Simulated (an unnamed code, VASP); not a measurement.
One calculation of H6Pb, two programs

INCAR

```
SYSTEM = H6Pb
  PREC = Accurate
  ENCUT = 600
  EDIFF = 1E-6
  ISMEAR = 0
  SIGMA = 0.1
  LREAL = .False.
  LASPH = .True.
  NELM = 60
  ALGO = Normal
  ISIF = 3
  LWAVE = .False.
  LCHARG = .False.
  GGA = PE
  IBRION = 2
  NSW = 90
  EDIFFG = -0.04
```

File KPOINTS:

```
regular mesh
0
Gamma
  6 6 6
  0 0 0
```

Contents of POSCAR:

```
H6Pb
1.0
   -2.5616449100      2.5616449100      2.5616449100
    2.5616449100     -2.5616449100      2.5616449100
    2.5616449100      2.5616449100     -2.5616449100
H Pb
6 1
Direct
    0.5000000000      0.7500000000      0.2500000000
    0.5000000000      0.2500000000      0.7500000000
    0.2500000000      0.5000000000      0.7500000000
    0.7500000000      0.5000000000      0.2500000000
    0.7500000000      0.2500000000      0.5000000000
    0.2500000000      0.7500000000      0.5000000000
    0.0000000000      0.0000000000      0.0000000000
```

Input for the unnamed code:

```yaml
crystal:
  lattice:
    - [-2.56164491, 2.56164491, 2.56164491]
    - [2.56164491, -2.56164491, 2.56164491]
    - [2.56164491, 2.56164491, -2.56164491]
  atoms:
    - { symbol: H, position: [0.5, 0.75, 0.25] }
    - { symbol: H, position: [0.5, 0.25, 0.75] }
    - { symbol: H, position: [0.25, 0.5, 0.75] }
    - { symbol: H, position: [0.75, 0.5, 0.25] }
    - { symbol: H, position: [0.75, 0.25, 0.5] }
    - { symbol: H, position: [0.25, 0.75, 0.5] }
    - { symbol: Pb, position: [0.0, 0.0, 0.0] }
basis:
  ecutwfc: 420
kpoints:
  mp_grid: { grid: [6, 6, 6] }
hamiltonian:
  xc: pbe
scf:
  occupations: { method: gaussian, width: 0.1 }
  lower_state_search: "off"
output:
  forces: true
  stress: true
  eigenvalues: true
relax:
  adjacent_minimum: "off"
  f_tol: 0.04
  max_steps: 70
  cell: { stress_tol: 0.4 }
```

Alike in both runs: task relaxation of cell and atoms; functional PBE; k mesh 6 × 6 × 6; occupations gaussian, width 0.1 eV; no spin polarisation.

```csv
,VASP,unnamed code
version,VASP 6.6.1,unnamed code
potentials or method,"VASP PAW PBE potentials, release 64 (H, Pb_d), cutoff 600 eV","scalar-relativistic, plane waves, PAW"
valence electrons in the cell,20,20
```

|  | VASP | unnamed code | unnamed code less VASP |
| --- | --- | --- | --- |
| gap on the k mesh at the Fermi level, each at its own relaxed structure (eV) | none | none | - |
| relaxed volume (Å³/atom) | 7.02 | 7.02 | -0.005 |
| relaxed cell length with the largest relative difference (Å) | 3.997 | 3.996 | -0.0009 |

A gap of «none» marks a metal or a gap that the smearing closes.

Neither program's run includes spin-orbit coupling. Noted on VASP's run: the volume moved by over 15 %.

Time and hardware:

|  | unnamed code | VASP |
| --- | --- | --- |
| wall time | 6.2 s | not given |
| run on | 1 thread | 1 core |
| processor | Intel Xeon Platinum 8488C (Sapphire Rapids) | Intel Xeon 8259CL |
| launch command | `dft run input.yaml --threads 1 --pin off --max-ram 2048MiB --backend cpu --events-out ev --progress --plain --runs-dir out` | `mpirun -np 1 vasp_std > vasp.out` |

Each time is that of a single run on a shared host, so it is rough. The unnamed code's time covers its whole relaxation, of 6 steps. The unnamed code was a development build. These times show the scale of the cost.
